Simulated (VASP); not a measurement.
Set up this calculation in VASP 6.6.1, as the native input.

- Task: single point
- Functional: PBE
- Potentials or basis: VASP PAW PBE potentials, release 64 (Zn, S)
- Cutoff: 500 eV
- k mesh: 8 × 8 × 8
- Occupations: gaussian, width 0.02 eV
- Spin: no spin polarisation
- Dipole correction: no
- Further INCAR settings: ALGO = Normal; EDIFF = 1e-06; NBANDS = 16

The structure of ZnS lies in POSCAR:

```
ZnS
1.0
    0.0000000000      2.7217879725      2.7217879725
    2.7217879725      0.0000000000      2.7217879725
    2.7217879725      2.7217879725      0.0000000000
Zn S
1 1
Direct
    0.0000000000      0.0000000000      0.0000000000
    0.2500000000      0.2500000000      0.2500000000
```

One way to write it, as run:

INCAR

```
SYSTEM = ZnS
ALGO     = Normal         ! electronic algorithm
EDIFF    = 1E-6           ! SCF threshold, eV
ENCUT    = 500            ! plane-wave cutoff, eV
GGA      = PE             ! functional
GGA_COMPAT= .False.      
ISIF     = 2              ! what is computed and relaxed
ISMEAR   = 0              ! smearing method
LASPH    = .True.         ! aspherical terms in the spheres
LCHARG   = .False.        ! write CHGCAR
LREAL    = .False.        ! projectors in reciprocal space
LWAVE    = .False.        ! write WAVECAR
NBANDS   = 16             ! bands
NELM     = 120            ! most SCF steps
PREC     = Accurate       ! precision mode
SIGMA    = 0.02           ! smearing width, eV
```

KPOINTS

```
k-points
0
Gamma
  8 8 8
  0 0 0
```

Potentials or basis: VASP PAW PBE potentials, release 64 (Zn, S).

Run with:

```bash
$ cat potpaw_PBE.64/Zn/POTCAR potpaw_PBE.64/S/POTCAR > POTCAR
$ mpirun -np 1 vasp_std > vasp.out
```

It gave:

```json
{
 "Pressure": "0.1 GPa",
 "Band gap on the k mesh": "2.02 eV"
}
```

It took 14 s on 1 thread of Intel Xeon 8481C (shared host), peak memory 0.16 GiB.
